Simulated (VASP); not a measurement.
# GaN (P2_1) in VASP: further runs, part 2 of 2

VASP 6.6.1.

## (3) Single point, r2SCAN (mode 10 (563.9 1/cm) frozen in, largest displacement +0.225 Å)

POSCAR

```
GaN
1.0
    3.1830984305      0.0000000000      0.0000000000
   -1.5915492153      2.7566441036      0.0000000000
    0.0000000000      0.0000000000      5.1835962350
Ga N
2 2
Direct
    0.3447815904      0.6666666667      0.9991101043
    0.6552184096      0.3333333333      0.4991101043
    0.4040191776      0.6666666667      0.3758898957
    0.5959808224      0.3333333333      0.8758898957
```

INCAR.step1

```
  PREC = Accurate
  ENCUT = 520
  ISMEAR = 0
  SIGMA = 0.05
  LREAL = F
  LASPH = T
  NELM = 100
  NBANDS = 26
  GGA = PE
  ALGO = Normal
  EDIFF = 1E-4
  LWAVE = T
  LCHARG = F
```

INCAR.step2

```
  PREC = Accurate
  ENCUT = 520
  EDIFF = 1E-6
  ISMEAR = 0
  SIGMA = 0.05
  LREAL = F
  LASPH = T
  NELM = 100
  ALGO = Normal
  ISIF = 2
  LWAVE = F
  LCHARG = F
  METAGGA = R2SCAN
  LMIXTAU = T
  NBANDS = 26
  ISTART = 1
```

KPOINTS

```
Automatic mesh
0
Gamma
  12 12 6
```

Potentials or basis: VASP PAW PBE potentials, release 64 (Ga_d, N).

The run is started by

```
cat potpaw_PBE.64/Ga_d/POTCAR potpaw_PBE.64/N/POTCAR > POTCAR
cp INCAR.step1 INCAR
mpirun -np 1 vasp_std > vasp.out
cp INCAR.step2 INCAR
mpirun -np 1 vasp_std > vasp.out
```

OUTCAR:

```text
PREC = Accurate
   ENCUT = 520
   EDIFF = 1E-6
   ISMEAR = 0
   LREAL = F
   LASPH = T
   NELM = 100
   ISIF = 2
   METAGGA = R2SCAN
   ISTART = 1

 ion  position               nearest neighbor table
   1  0.345  0.667  0.999-   4 1.74   3 1.96   4 1.96   4 2.16
   2  0.655  0.333  0.499-   3 1.74   4 1.96   3 1.96   3 2.16
   3  0.404  0.667  0.376-   2 1.74   1 1.96   2 1.96   2 2.16
   4  0.596  0.333  0.876-   1 1.74   2 1.96   1 1.96   1 2.16

  LATTYP: Found a hexagonal cell.
 ALAT       =     3.1830984305
 C/A-ratio  =     1.6284750058

  Lattice vectors:

 A1 = (   3.1830984305,   0.0000000000,   0.0000000000)
 A2 = (  -1.5915492153,   2.7566441036,   0.0000000000)
 A3 = (   0.0000000000,   0.0000000000,   5.1835962350)

Analysis of symmetry for initial positions (statically):
=====================================================================
 Subroutine PRICEL returns:
 Original cell was already a primitive cell.

 Routine SETGRP: Setting up the symmetry group for a
 hexagonal supercell.

[... 165 lines left out ...]
  ---------------------------------------------------
  ext. energy  EPLUGINS =         0.00000000
  ---------------------------------------------------
  free energy    TOTEN  =       -42.81259003 eV

  energy without entropy =      -42.81259003  energy(sigma->0) =      -42.81259003

 E-fermi :   5.4822     XC(G=0): -12.6501

 val. band max:        5.1868910256   @ k =  -0.0833   0.0833   0.0000
 cond. band min:       7.3694894636   @ k =   0.0000   0.0000   0.0000
 fundamental gap:      2.1825984380
 Fermi energy:         5.4822374576

 k-point     1 :       0.0000    0.0000    0.0000
  band No.  band energies     occupation
      1     -11.9412      2.00000
      2     -10.9923      2.00000
      3      -8.8759      2.00000
      4      -8.8415      2.00000
      5      -8.7500      2.00000
      6      -8.7463      2.00000
[... 685 lines left out ...]
     25      17.8709      0.00000
     26      18.7331      0.00000

 [... further k-points ...]
[... 5 lines left out ...]
  --------------------------------------------------------------------------------------
  -------------------------------------------------------------------------------------
  Total        4.4590456      2.2647502      1.4133868     -5.6933201      0.0000000      0.0000000
  in kB      157.0690316     79.7753940     49.7862812   -200.5461135      0.0000000      0.0000000
  external PRESSURE =      95.5435689 kB  Pullay stress =       0.0000000 kB

 VOLUME and BASIS-vectors are now :
 -----------------------------------------------------------------------------
  energy-cutoff  :      520.00
  volume of cell :       45.48
      direct lattice vectors                 reciprocal lattice vectors
     3.183098430  0.000000000  0.000000000     0.314159308  0.181379961  0.000000000
    -1.591549215  2.756644104  0.000000000     0.000000000  0.362759922  0.000000000
     0.000000000  0.000000000  5.183596235     0.000000000  0.000000000  0.192916260

 POSITION                                       TOTAL-FORCE (eV/Angst)
 -----------------------------------------------------------------------------------
      0.03644      1.83776      5.17898        -3.415063      1.705964      1.097854
      1.55511      0.91888      2.58719         3.415063     -1.705964      1.097854
      0.22500      1.83776      1.94846        -4.156525      1.842904     -1.097854
      1.36655      0.91888      4.54026         4.156525     -1.842904     -1.097854
 -----------------------------------------------------------------------------------
    total drift:                                0.000002      0.000003      0.025374

  FREE ENERGIE OF THE ION-ELECTRON SYSTEM (eV)
  ---------------------------------------------------
  free  energy   TOTEN  =       -42.8125900305 eV

  energy  without entropy=      -42.8125900305  energy(sigma->0) =      -42.81259003
```

OUTCAR.step1:

```text
PREC = Accurate
   ENCUT = 520
   ISMEAR = 0
   LREAL = F
[... 927 lines left out ...]
      0.03644      1.83776      5.17898        -3.323722      1.651269      1.059971
      1.55511      0.91888      2.58719         3.323722     -1.651269      1.059971
      0.22500      1.83776      1.94846        -3.988740      1.782405     -1.059971
      1.36655      0.91888      4.54026         3.988740     -1.782405     -1.059971
 -----------------------------------------------------------------------------------
    total drift:                               -0.000000     -0.000000      0.000522

  FREE ENERGIE OF THE ION-ELECTRON SYSTEM (eV)
  ---------------------------------------------------
  free  energy   TOTEN  =       -23.3298061707 eV

  energy  without entropy=      -23.3298061707  energy(sigma->0) =      -23.32980617
```

OSZICAR.step1:

```text
N       E                     dE             d eps       ncg     rms          rms(c)
DAV:   1     0.282151964361E+03    0.28215E+03   -0.17632E+04 16812   0.258E+03
DAV:   2     0.870831882320E+01   -0.27344E+03   -0.25776E+03 16888   0.493E+02
DAV:   3    -0.265245559472E+02   -0.35233E+02   -0.34698E+02 18286   0.144E+02
DAV:   4    -0.276856662617E+02   -0.11611E+01   -0.11567E+01 18316   0.282E+01
DAV:   5    -0.277101609365E+02   -0.24495E-01   -0.24470E-01 18824   0.393E+00    0.114E+01
DAV:   6    -0.232411766080E+02    0.44690E+01   -0.11311E+01 25496   0.536E+01    0.320E+00
DAV:   7    -0.233532887951E+02   -0.11211E+00   -0.16349E+00 16512   0.976E+00    0.280E+00
DAV:   8    -0.233435478899E+02    0.97409E-02   -0.16415E-01 25558   0.547E+00    0.743E-01
DAV:   9    -0.233291482230E+02    0.14400E-01   -0.53406E-02 25542   0.390E+00    0.326E-01
DAV:  10    -0.233298549918E+02   -0.70677E-03   -0.44933E-03 16286   0.517E-01    0.658E-02
DAV:  11    -0.233298061707E+02    0.48821E-04   -0.50782E-04 19136   0.425E-01
   1 F= -.23329806E+02 E0= -.23329806E+02  d E =-.206681E-11
```

Wall time 20 min (1 thread of Intel Xeon Platinum 8259CL at 2.50GHz (Skylake/Cascade Lake), shared host); peak memory 0.38 GiB.

What came out:

* Free energy: -42.8126 eV
* Pressure: 9.6 GPa
* Largest force: 4.677 eV/Å
* Band gap on the k mesh: 2.18 eV, indirect (least direct gap 2.20 eV)

Forces on the atoms (eV/Å):
```
Ga  -3.415  1.706  1.098
Ga   3.415 -1.706  1.098
N   -4.157  1.843 -1.098
N    4.157 -1.843 -1.098
```

Levels at points of the mesh, in eV from the valence-band top:
```tsv
k point	band 15	band 16	band 17	band 18	band 19	band 20	band 21	band 22
(0.00, 0.00, 0.00)	-0.50	-0.35	-0.03	-0.02	2.18	4.84	9.20	10.56
(0.50, 0.00, 0.00)	-4.43	-3.13	-1.34	-1.23	4.76	5.44	5.45	8.95
(0.00, 0.50, 0.00)	-4.55	-2.79	-2.03	-1.10	5.42	5.59	6.47	8.73
(0.50, 0.50, 0.00)	-3.72	-3.29	-2.62	-0.97	5.53	6.41	8.15	8.20
(0.00, 0.00, 0.50)	-1.21	-1.21	-0.16	-0.16	4.48	4.48	9.12	9.12
(0.50, 0.00, 0.50)	-2.55	-2.55	-2.12	-2.12	5.26	5.26	7.33	7.33
(0.00, 0.50, 0.50)	-2.37	-2.36	-1.57	-1.57	4.51	4.51	7.77	7.77
(0.50, 0.50, 0.50)	-2.09	-2.09	-1.70	-1.70	4.50	4.50	8.55	8.55
```

Caveat: the cell differs from its parent crystal (mode 10 (563.9 1/cm) frozen in, largest displacement +0.225 Å); the PAW data sets were made with another functional, which shifts forces and pressure a little.
